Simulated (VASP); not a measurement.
# W (Im-3m) in VASP: notebook

Runs on W. Level: PBE. Tasks: single point.

Everything below comes from runs of VASP 6.6.1. Logs are shortened: lines on timing, memory, paths and dates and some standing lists are left out, and cuts for length are marked.

**1. The cell of the first run**

Symmetry: Im-3m, No. 229, cubic system. The conventional cell has a = 3.185 Å, b = 3.185 Å, c = 3.185 Å, α = 90.00°, β = 90.00°, γ = 90.00°. Within 3.6 Å of W (site symmetry m-3m) lie 14 W at 2.76 to 3.19 Å.

**2. Single point, PBE**

The input, INCAR:

```
SYSTEM = W
ALGO = Normal ; EDIFF = 1E-6
ENCUT = 500 ; GGA = PE
GGA_COMPAT = .FALSE. ; ISIF = 2
ISMEAR = 0 ; LASPH = .TRUE.
LCHARG = .FALSE. ; LREAL = .FALSE.
LWAVE = .FALSE. ; NBANDS = 13
NELM = 120 ; PREC = Accurate
SIGMA = 0.1
```

The input, KPOINTS:

```
k-points
0
G
  8 8 8
  0 0 0
```

The input, POSCAR:

```
W
1.0
   -1.5926102179      1.5926102179      1.5926102179
    1.5926102179     -1.5926102179      1.5926102179
    1.5926102179      1.5926102179     -1.5926102179
W
1
Direct
    0.0000000000      0.0000000000      0.0000000000
```

Potentials or basis: VASP PAW PBE potentials, release 64 (W_sv).

On the command line:

```bash
$ cat potpaw_PBE.64/W_sv/POTCAR > POTCAR
$ mpirun -np 1 vasp_std > vasp.out
```

OUTCAR:

```text
SYSTEM = W
   EDIFF = 1E-6
   ENCUT = 500
   GGA = PE
   ISIF = 2
   ISMEAR = 0
   LASPH = .TRUE.
   LREAL = .FALSE.
   NELM = 120
   PREC = Accurate

 ion  position               nearest neighbor table
   1  0.000  0.000  0.000-

  LATTYP: Found a body centered cubic cell.
 ALAT       =     3.1852204358

  Lattice vectors:

 A1 = (  -1.5926102179,   1.5926102179,   1.5926102179)
 A2 = (   1.5926102179,  -1.5926102179,   1.5926102179)
 A3 = (   1.5926102179,   1.5926102179,  -1.5926102179)

Analysis of symmetry for initial positions (statically):
=====================================================================
 Subroutine PRICEL returns:
 Original cell was already a primitive cell.

 Routine SETGRP: Setting up the symmetry group for a
 body centered cubic supercell.

 Subroutine GETGRP returns: Found 48 space group operations
 (whereof 48 operations were pure point group operations)
 out of a pool of 48 trial point group operations.

The static configuration has the point symmetry O_h .

Analysis of symmetry for dynamics (positions and initial velocities):
=====================================================================
 Subroutine PRICEL returns:
 Original cell was already a primitive cell.

 Routine SETGRP: Setting up the symmetry group for a
 body centered cubic supercell.

 Subroutine GETGRP returns: Found 48 space group operations
 (whereof 48 operations were pure point group operations)
 out of a pool of 48 trial point group operations.

The dynamic configuration has the point symmetry O_h .

 Subroutine INISYM returns: Found 48 space group operations
 (whereof 48 operations are pure point group operations),
 and found     1 'primitive' translations

----------------------------------------------------------------------------------------

                                     Primitive cell

  volume of cell :      16.1580

  direct lattice vectors                    reciprocal lattice vectors
    -1.592610218  1.592610218  1.592610218     0.000000000  0.313950014  0.313950014
     1.592610218 -1.592610218  1.592610218     0.313950014  0.000000000  0.313950014
     1.592610218  1.592610218 -1.592610218     0.313950014  0.313950014  0.000000000

  length of vectors
     2.758481814  2.758481814  2.758481814     0.443992368  0.443992368  0.443992368

  position of ions in fractional coordinates (direct lattice)
     0.000000000  0.000000000  0.000000000

  ion indices of the primitive-cell ions
   primitive index   ion index
                 1           1

----------------------------------------------------------------------------------------

 KPOINTS: k-points

Automatic generation of k-mesh.
 Grid dimensions read from file:
 generate k-points for:    8    8    8

 Generating k-lattice:

  Cartesian coordinates                     Fractional coordinates (reciprocal lattice)
     0.000000000  0.039243752  0.039243752     0.125000000  0.000000000  0.000000000
     0.039243752  0.000000000  0.039243752     0.000000000  0.125000000  0.000000000
     0.039243752  0.039243752  0.000000000     0.000000000  0.000000000  0.125000000

  Length of vectors
     0.055499046  0.055499046  0.055499046

  Shift w.r.t. Gamma in fractional coordinates (k-lattice)
     0.000000000  0.000000000  0.000000000

 Subroutine IBZKPT returns following result:
 ===========================================

 Found     29 irreducible k-points:

 Following reciprocal coordinates:
            Coordinates               Weight
  0.000000  0.000000  0.000000      1.000000
  0.125000  0.000000  0.000000     12.000000
  0.250000  0.000000  0.000000     12.000000
  0.375000  0.000000  0.000000     12.000000
  0.500000  0.000000  0.000000      6.000000
  0.125000  0.125000  0.000000     24.000000
[... 16 lines left out ...]
 -0.250000  0.250000  0.250000      6.000000
 -0.375000  0.375000  0.250000     24.000000
 [... further k-points ...]
   k-points           NKPTS =     29   k-points in BZ     NKDIM =     29   number of bands    NBANDS=     13
   number of dos      NEDOS =    301   number of ions     NIONS =      1
   total plane-waves  NPLWV =   8000
   dimension x,y,z NGX =    20 NGY =   20 NGZ =   20
   dimension x,y,z NGXF=    40 NGYF=   40 NGZF=   40
   ions per type =               1
   NGX,Y,Z   is equivalent  to a cutoff of  12.05, 12.05, 12.05 a.u.
   NGXF,Y,Z  is equivalent  to a cutoff of  24.11, 24.11, 24.11 a.u.
 SYSTEM =  W
   PREC   = accura    normal or accurate (medium, high low for compatibility)
   ISTART =      0    job   : 0-new  1-cont  2-samecut
   ICHARG =      2    charge: 1-file 2-atom 10-const
   ISPIN  =      1    spin polarized calculation?
   LNONCOLLINEAR =      F non collinear calculations
   LSORBIT =      F    spin-orbit coupling
   LASPH  =      T    aspherical Exc in radial PAW
   ENCUT  =  500.0 eV  36.75 Ry    6.06 a.u.   5.03  5.03  5.03*2*pi/ulx,y,z
   NELM   =    120;   NELMIN=  2; NELMDL= -5     # of ELM steps
   EDIFF  = 0.1E-05   stopping-criterion for ELM
   LREAL  =      F    real-space projection
   EDIFFG = 0.1E-04   stopping-criterion for IOM
   NSW    =      0    number of steps for IOM
   IBRION =     -1    ionic relax: 0-MD 1-quasi-New 2-CG
   NFREE  =      0    steps in history (QN), initial steepest desc. (CG)
   ISIF   =      2    stress and relaxation
   ISYM   =      2    0-nonsym 1-usesym 2-fastsym
   POTIM  = 0.5000    time-step for ionic-motion
   TEBEG  =    0.0;   TEEND  =   0.0 temperature during run
   PSTRESS=    0.0 pullay stress
   NELECT =      14.0000    total number of electrons
   NUPDOWN=      -1.0000    fix difference up-down
   EMIN   =  10.00;   EMAX   =-10.00  energy-range for DOS
   EFERMI =   0.00;   METHOD = LEGACY
   ISMEAR =     0;   SIGMA  =   0.10  broadening in eV -4-tet -1-fermi 0-gaus
   EFERMI_NEDOS =   21; number of points for ismear=-14 and -15
   IALGO  =     38    algorithm
   IMIX   =      4    mixing-type and parameters
     AMIX     =   0.40;   BMIX     =  1.00
     AMIX_MAG =   1.60;   BMIX_MAG =  1.00
  volume/ion in A,a.u.               =      16.16       109.04
  Fermi-wavevector in a.u.,A,eV,Ry     =   1.560707  2.949308 33.141153  2.435806
  Thomas-Fermi vector in A             =   2.663879
   LORBIT       =      0    0 simple, 1 ext, 2 COOP (PROOUT), +10 PAW based schemes
   GGA     = PE    functional components
   LHFCALC =     F    Hartree Fock is set to
   AEXX    =    0.0000 exact exchange contribution
   IVDW    =     0    specifies the selected vdW correction
   LEPSILON=     F    determine dielectric tensor
   LRPA    =     F    only Hartree local field effects (RPA)
 non-spin polarized calculation
 Gauss-broadening in eV      SIGMA  =   0.10
  energy-cutoff  :      500.00
  volume of cell :       16.16
 maximum number of plane-waves:       427
   NGX =  9   NGY =  9   NGZ =  9

 number of electron      14.0000000 magnetization

 Free energy of the ion-electron system (eV)
  ---------------------------------------------------
  ext. energy  EPLUGINS =         0.00000000
  ---------------------------------------------------
  free energy    TOTEN  =       -12.95601264 eV

  energy without entropy =      -12.95601101  energy(sigma->0) =      -12.95601182

 E-fermi :  10.9615     XC(G=0): -13.5322

 val. band max:       10.6794014441   @ k =   0.1250   0.0000   0.0000
 cond. band min:      11.2468664457   @ k =  -0.2500   0.2500   0.1250
 fundamental gap:      0.5674650016
 Fermi energy:        10.9614792734

 k-point     1 :       0.0000    0.0000    0.0000
  band No.  band energies     occupation
      1     -63.0368      2.00000
      2     -26.6264      2.00000
      3     -26.6264      2.00000
      4     -26.6264      2.00000
      5       1.6378      2.00000
      6       9.9747      2.00000
      7       9.9747      2.00000
      8       9.9747      2.00000
      9      13.3863      0.00000
     10      13.3863      0.00000
     11      25.6410      0.00000
     12      25.6410      0.00000
     13      25.6410      0.00000

 k-point     2 :       0.1250    0.0000    0.0000
  band No.  band energies     occupation
      1     -63.0190      2.00000
      2     -26.8156      2.00000
      3     -26.6860      2.00000
      4     -26.6272      2.00000
      5       2.3520      2.00000
      6       9.5590      2.00000
      7       9.8313      2.00000
      8      10.6794      1.99993
      9      12.8623      0.00000
     10      13.4025      0.00000
     11      26.1632      0.00000
     12      26.8657      0.00000
     13      27.1707      0.00000

 k-point     3 :       0.2500    0.0000    0.0000
  band No.  band energies     occupation
      1     -62.9756      2.00000
      2     -27.2539      2.00000
      3     -26.8273      2.00000
      4     -26.6294      2.00000
      5       4.0173      2.00000
      6       8.6947      2.00000
      7       9.3547      2.00000
      8      12.6681      0.00000
      9      12.7734      0.00000
     10      13.5711      0.00000
     11      25.8201      0.00000
     12      27.4461      0.00000
     13      30.1050      0.00000
[... 305 lines left out ...]
 k-point    23 :      -0.2500    0.2500    0.2500
  band No.  band energies     occupation
      1     -62.9218      2.00000
      2     -27.2755      2.00000
      3     -27.0441      2.00000
      4     -27.0441      2.00000
      5       5.9963      2.00000
      6       8.4477      2.00000
      7      10.6501      1.99999
      8      10.6501      1.99999
      9      12.5052      0.00000
     10      14.5669      0.00000
     11      25.5203      0.00000
     12      30.3159      0.00000
     13      30.3159      0.00000

 k-point    24 :      -0.3750    0.3750    0.2500
  band No.  band energies     occupation
      1     -62.8837      2.00000
      2     -27.5299      2.00000
      3     -27.1925      2.00000
      4     -27.0790      2.00000
      5       6.7039      2.00000
      6       7.4401      2.00000
      7      10.6568      1.99998
      8      11.4341      0.00000
      9      14.8091      0.00000
     10      15.4368      0.00000
     11      24.5981      0.00000
     12      27.0622      0.00000
     13      28.2446      0.00000

 [... further k-points ...]

------------------------ aborting loop because EDIFF is reached ----------------------------------------

  FORCE on cell =-STRESS in cart. coord.  units (eV):
  Direction    XX          YY          ZZ          XY          YZ          ZX
  --------------------------------------------------------------------------------------
  -------------------------------------------------------------------------------------
  Total        0.0362147      0.0362147      0.0362147      0.0000000      0.0000000      0.0000000
  in kB        3.5909345      3.5909345      3.5909345      0.0000000      0.0000000      0.0000000
  external PRESSURE =       3.5909345 kB  Pullay stress =       0.0000000 kB

 VOLUME and BASIS-vectors are now :
 -----------------------------------------------------------------------------
  energy-cutoff  :      500.00
  volume of cell :       16.16
      direct lattice vectors                 reciprocal lattice vectors
    -1.592610218  1.592610218  1.592610218     0.000000000  0.313950014  0.313950014
     1.592610218 -1.592610218  1.592610218     0.313950014  0.000000000  0.313950014
     1.592610218  1.592610218 -1.592610218     0.313950014  0.313950014  0.000000000

 POSITION                                       TOTAL-FORCE (eV/Angst)
 -----------------------------------------------------------------------------------
      0.00000      0.00000      0.00000        -0.000000     -0.000000      0.000000
 -----------------------------------------------------------------------------------
    total drift:                                0.000000     -0.000000      0.000000

  FREE ENERGIE OF THE ION-ELECTRON SYSTEM (eV)
  ---------------------------------------------------
  free  energy   TOTEN  =       -12.9560126372 eV

  energy  without entropy=      -12.9560110084  energy(sigma->0) =      -12.95601182
```

Wall time 6.6 s (1 thread of Intel Xeon (Emerald Rapids), shared host); peak memory 0.13 GiB.

Results:

```yaml
Free_energy: -12.9560 eV
Pressure: 0.4 GPa
Band_gap_on_the_k_mesh: zero (bands 7 and 8 overlap by 6.23 eV)
```

Caveat: spin-orbit coupling is left out, which moves the levels of the heavy elements.

**3. Single point, PBE**

The input, INCAR:

```
PREC     = Accurate       # precision mode
ENCUT    = 500            # plane-wave cutoff, eV
EDIFF    = 1E-6           # SCF threshold, eV
ISMEAR   = 0              # smearing method
SIGMA    = 0.1            # smearing width, eV
LREAL    = False          # projectors in reciprocal space
LASPH    = True           # aspherical terms in the spheres
NELM     = 120            # most SCF steps
ALGO     = Normal         # electronic algorithm
ISIF     = 2              # what is computed and relaxed
LWAVE    = False          # write WAVECAR
LCHARG   = True           # write CHGCAR
GGA      = PE             # functional
LELF     = True           # ELF
LVHAR    = True         
NBANDS   = 13             # bands
GGA_COMPAT= False
```

The input, KPOINTS:

```
regular mesh
0
Gamma
  18 18 18
```

The input, POSCAR:

```
W
1.0
   -1.5918580608      1.5918580608      1.5918580608
    1.5918580608     -1.5918580608      1.5918580608
    1.5918580608      1.5918580608     -1.5918580608
W
1
Direct
    0.0000000000      0.0000000000      0.0000000000
```

Potentials or basis: VASP PAW PBE potentials, release 64 (W_sv).

On the command line:

```bash
$ cat potpaw_PBE.64/W_sv/POTCAR > POTCAR
$ mpirun -np 1 vasp_std > vasp.out
```

OUTCAR:

```text
PREC = Accurate
   ENCUT = 500
   EDIFF = 1E-6
   ISMEAR = 0
   LREAL = False
   LASPH = True
   NELM = 120
   ISIF = 2
   GGA = PE

 ion  position               nearest neighbor table
   1  0.000  0.000  0.000-

  LATTYP: Found a body centered cubic cell.
 ALAT       =     3.1837161216

  Lattice vectors:

 A1 = (  -1.5918580608,   1.5918580608,   1.5918580608)
 A2 = (   1.5918580608,  -1.5918580608,   1.5918580608)
[... 562 lines left out ...]
     12      23.6646      0.00000
     13      27.7455      0.00000

 [... further k-points ...]

------------------------ aborting loop because EDIFF is reached ----------------------------------------

  FORCE on cell =-STRESS in cart. coord.  units (eV):
  Direction    XX          YY          ZZ          XY          YZ          ZX
  --------------------------------------------------------------------------------------
  -------------------------------------------------------------------------------------
  Total        0.0433485      0.0433485      0.0433485      0.0000000     -0.0000000      0.0000000
  in kB        4.3043873      4.3043873      4.3043873      0.0000000     -0.0000000      0.0000000
  external PRESSURE =       4.3043873 kB  Pullay stress =       0.0000000 kB

 VOLUME and BASIS-vectors are now :
 -----------------------------------------------------------------------------
  energy-cutoff  :      500.00
  volume of cell :       16.14
      direct lattice vectors                 reciprocal lattice vectors
    -1.591858061  1.591858061  1.591858061     0.000000000  0.314098356  0.314098356
     1.591858061 -1.591858061  1.591858061     0.314098356  0.000000000  0.314098356
     1.591858061  1.591858061 -1.591858061     0.314098356  0.314098356  0.000000000

 POSITION                                       TOTAL-FORCE (eV/Angst)
 -----------------------------------------------------------------------------------
      0.00000      0.00000      0.00000         0.000000     -0.000000      0.000000
 -----------------------------------------------------------------------------------
    total drift:                                0.000000     -0.000000      0.000000

  FREE ENERGIE OF THE ION-ELECTRON SYSTEM (eV)
  ---------------------------------------------------
  free  energy   TOTEN  =       -12.9510799901 eV

  energy  without entropy=      -12.9475070005  energy(sigma->0) =      -12.94929350
```

Wall time 43 s (1 thread of Intel Xeon 8481C, shared host); peak memory 0.15 GiB.

What came out:

```
Free energy            : -12.9511 eV
Pressure               : 0.4 GPa
Band gap on the k mesh : zero (bands 7 and 8 overlap by 6.24 eV)
```

Levels at points of the mesh, in eV from the Fermi level:
| k point | band 4 | band 5 | band 6 | band 7 | band 8 | band 9 | band 10 | band 11 |
| --- | --- | --- | --- | --- | --- | --- | --- | --- |
| (0.00, 0.00, 0.00) | -37.79 | -9.54 | -1.20 | -1.20 | -1.20 | 2.22 | 2.22 | 14.48 |
| (0.50, 0.00, 0.00) | -37.79 | -6.16 | -3.48 | 0.62 | 2.11 | 3.06 | 6.00 | 10.80 |
| (0.50, 0.50, 0.50) | -38.64 | -5.69 | -5.69 | 5.04 | 5.04 | 5.04 | 8.11 | 8.11 |

Caveat: spin-orbit coupling is left out, which moves the levels of the heavy elements.

The gap in the log of VASP goes by the Fermi energy; the results here count the filled bands.